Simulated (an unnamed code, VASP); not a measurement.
## Two plane-wave programs on Be3ZnTe4

```xyz
8
Lattice="-2.7465 2.7465 5.4587 2.7465 -2.7465 5.4587 2.7465 2.7465 -5.4587" Properties=species:S:1:pos:R:3 pbc="T T T"
Be    0.0000    2.7465    2.7293
Be    2.7465    0.0000    2.7293
Be    0.0000    0.0000    0.0000
Zn    0.0000    0.0000    5.4587
Te    0.0000    2.7465    0.0000
Te    2.7465    0.0000    0.0000
Te    0.0000    0.0000    2.5562
Te    0.0000    0.0000    8.3611
```

Alike in both runs: functional PBE; k mesh 10 × 10 × 10; occupations gaussian, width 0.1 eV; no spin polarisation.

The unnamed code relaxed the structure, and its values are those at the end. VASP's run is a single point on that final structure, the one shown.

|  | VASP | unnamed code |
| --- | --- | --- |
| version | VASP 6.6.1 | unnamed code |
| potentials or method | VASP PAW PBE potentials, release 64 (Be, Zn, Te), cutoff 600 eV | scalar-relativistic, plane waves, PAW |
| valence electrons in the cell | 42 | 82 |

```tsv
	VASP	unnamed code	unnamed code less VASP
gap on the k mesh at the Fermi level (eV)	none	none	-
pressure (GPa)	0.1	0.0	-0.06
```

A gap of «none» marks a metal or a gap that the smearing closes. The functional is the same, so the differences come from potentials, cutoffs and numerics. VASP's potentials hold 42 valence electrons a cell and the unnamed code's 82, so a difference there can come from the potentials and not from the codes.

Spin-orbit coupling is off throughout.

How long it took:

|  | unnamed code | VASP |
| --- | --- | --- |
| wall time | 293 s | not given |
| run on | 1 thread | 1 core |
| processor | Arm Neoverse V1 | Intel Xeon 8259CL |
| launch command | `dft run input.yaml --threads 1 --pin off --max-ram 2560MiB --backend cpu --events-out ev --progress --plain --runs-dir out` | `mpirun -np 1 vasp_std > vasp.out` |

Each run was timed once on a host shared with other jobs, which can slow it. The unnamed code's time covers its whole relaxation, of 4 steps. The unnamed code was a development build. These times show the scale of the cost.
